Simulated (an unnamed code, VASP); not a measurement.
One calculation of HfSi2, two programs

```
CELL_PARAMETERS angstrom
1.84127 -7.29600 0.00000
1.84127 7.29600 0.00000
0.00000 0.00000 3.65979
ATOMIC_POSITIONS crystal
Hf 0.89454 0.10546 0.25000
Hf 0.10546 0.89454 0.75000
Si 0.55428 0.44572 0.25000
Si 0.44572 0.55428 0.75000
Si 0.25028 0.74972 0.25000
Si 0.74972 0.25028 0.75000
```

Alike in both runs: task relaxation of cell and atoms; functional PBE; dispersion D3(BJ); k mesh 10 × 10 × 10; occupations gaussian, width 0.1 eV; no spin polarisation.

|  | VASP | unnamed code |
| --- | --- | --- |
| version | VASP 6.6.1 | unnamed code |
| potentials or method | VASP PAW PBE potentials, release 64 (Hf_pv, Si) | scalar-relativistic, plane waves, PAW |
| plane-wave cutoff (eV) | 500 | 420 |
| valence electrons in the cell | 36 | 68 |

The unnamed code gave:

```
gap on the k mesh at the Fermi level, each at its own relaxed structure (eV)  : none
relaxed volume (Å³/atom)                                                      : 15.80
relaxed length of the cell vector where the two differ most in proportion (Å) : 7.397
```

Problem. What did VASP give for the same quantities?

Solution. gap on the k mesh at the Fermi level, each at its own relaxed structure (eV): none; relaxed volume (Å³/atom): 15.81; relaxed length of the cell vector where the two differ most in proportion (Å): 7.402.

A gap of «none» marks a metal or a gap that the smearing closes. VASP's potentials hold 36 valence electrons a cell and the unnamed code's 68, so a difference there can come from the potentials and not from the codes.

Spin-orbit coupling is off throughout.

Cost of the runs:

|  | VASP | unnamed code |
| --- | --- | --- |
| wall time | not given | 160 s |
| run on | 1 core | 2 threads |
| processor | Intel Xeon Platinum 8259CL (Skylake/Cascade Lake) | Intel Xeon at 2.7 GHz |
| launch command | `mpirun -np 1 vasp_std > vasp.out` | `dft run input.yaml --threads 2 --pin off --max-ram 5120MiB --backend cpu --events-out ev --progress --plain --runs-dir out` |

Each run was timed once on a host shared with other jobs, which can slow it. The unnamed code's time covers its whole relaxation, of 7 steps. The unnamed code was a development build.
